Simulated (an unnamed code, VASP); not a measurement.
Si2W: VASP beside the unnamed code

```xyz
9
Lattice="4.6907 0.0000 0.0000 -2.3454 4.0623 0.0000 0.0000 0.0000 6.4324" Properties=species:S:1:pos:R:3 pbc="T T T"
Si    2.3454    2.7326    3.2162
Si   -1.1939    3.3975    5.3603
Si    1.1939    3.3975    1.0721
Si    0.0000    1.3296    3.2162
Si    3.5392    0.6648    5.3603
Si    1.1515    0.6648    1.0721
W    -1.1727    2.0311    1.0721
W     1.1727    2.0311    5.3603
W     2.3454    0.0000    3.2162
```

Alike in both runs: task single point; functional PBE; k mesh 9 × 9 × 6; occupations gaussian, width 0.03 eV; no spin polarisation.

|  | VASP | unnamed code |
| --- | --- | --- |
| version | VASP 6.6.1 | unnamed code |
| potentials or method | VASP PAW PBE potentials, release 64 (Si, W_sv) | scalar-relativistic, plane waves, PAW |
| plane-wave cutoff (eV) | 520 | 420 |
| valence electrons in the cell | 66 | 66 |

```csv
,VASP,unnamed code,unnamed code less VASP
gap on the k mesh at the Fermi level (eV),0.16,0.16,0.000
least direct gap on the mesh (eV),0.49,0.49,0.000
pressure (GPa),1.4,1.3,-0.02
"traceless stress, the component that is largest in VASP (GPa)",8.77,8.77,+0.003
rms of the force components (eV/Å),0.041,0.039,-0.0021
```

Atom by atom the forces differ by 0.002 eV/Å (rms over components).

Neither program's run includes spin-orbit coupling.

Time and hardware:

|  | VASP | unnamed code |
| --- | --- | --- |
| wall time | not given | 2.4 s |
| run on | 1 core | 4 threads |
| processor | Intel Xeon 8259CL | AMD EPYC 9R45 (Zen 5) |
| launch command | `mpirun -np 1 vasp_std > vasp.out` | `dft run input.yaml --threads 4 --pin off --max-ram 8192MiB --backend cpu --events-out ev --progress --plain --runs-dir out` |

Each time is that of a single run on a shared host, so it is rough. A time includes anything else that the run computed. The unnamed code was a development build.
